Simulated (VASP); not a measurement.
A run of VASP 6.6.1 is set up as follows.

Contents of POSCAR:

```
CsH
1.0
    3.8184090000      0.0000000000      0.0000000000
    0.0000000000      3.8184090000      0.0000000000
    0.0000000000      0.0000000000      3.8184090000
Cs H
1 1
Direct
    0.0000000000      0.0000000000      0.0000000000
    0.5000000000      0.5000000000      0.5000000000
```

INCAR.step1

```
SYSTEM = CsH
PREC     = Accurate       ! precision mode
ENCUT    = 550            ! plane-wave cutoff, eV
ISMEAR   = 0              ! smearing method
SIGMA    = 0.01           ! smearing width, eV
LREAL    = .FALSE.        ! projectors in reciprocal space
LASPH    = .TRUE.         ! aspherical terms in the spheres
NELM     = 120            ! most SCF steps
NBANDS   = 12             ! bands
GGA      = PE             ! functional
ALGO     = Normal         ! electronic algorithm
EDIFF    = 1E-5           ! SCF threshold, eV
LWAVE    = .TRUE.         ! write WAVECAR
LCHARG   = .FALSE.        ! write CHGCAR
GGA_COMPAT= .FALSE.
```

INCAR.step2

```
SYSTEM = CsH
PREC     = Accurate       ! precision mode
ENCUT    = 550            ! plane-wave cutoff, eV
EDIFF    = 1E-6           ! SCF threshold, eV
ISMEAR   = 0              ! smearing method
SIGMA    = 0.01           ! smearing width, eV
LREAL    = .FALSE.        ! projectors in reciprocal space
LASPH    = .TRUE.         ! aspherical terms in the spheres
NELM     = 120            ! most SCF steps
ALGO     = Normal         ! electronic algorithm
ISIF     = 2              ! what is computed and relaxed
LWAVE    = .FALSE.        ! write WAVECAR
LCHARG   = .FALSE.        ! write CHGCAR
METAGGA  = R2SCAN         ! meta-GGA
LMIXTAU  = .TRUE.       
NBANDS   = 12             ! bands
ISTART   = 1            
GGA_COMPAT= .FALSE.
```

Contents of KPOINTS:

```
regular mesh
0
G
  6 6 6
  0 0 0
```

Potentials or basis: VASP PAW PBE potentials, release 64 (Cs_sv, H).

Launch:

```sh
$ cat potpaw_PBE.64/Cs_sv/POTCAR potpaw_PBE.64/H/POTCAR > POTCAR
$ cp INCAR.step1 INCAR
$ mpirun -np 1 vasp_std > vasp.out
$ cp INCAR.step2 INCAR
$ mpirun -np 1 vasp_std > vasp.out
```

Question: What does it give for the pressure?

Answer: 0.0 GPa.

Question: What does it give for the band gap on the k mesh?

Answer: 3.15 eV.

Caveat: the PAW data sets were made with another functional, which shifts forces and pressure a little; spin-orbit coupling is left out, which moves the levels of the heavy elements. A k mesh can miss the band edges.

Time and hardware: the r2SCAN single point behind this (2 atoms in its input) needed 44 s on one MPI rank of Intel Xeon (Emerald Rapids). The host was shared with other jobs.
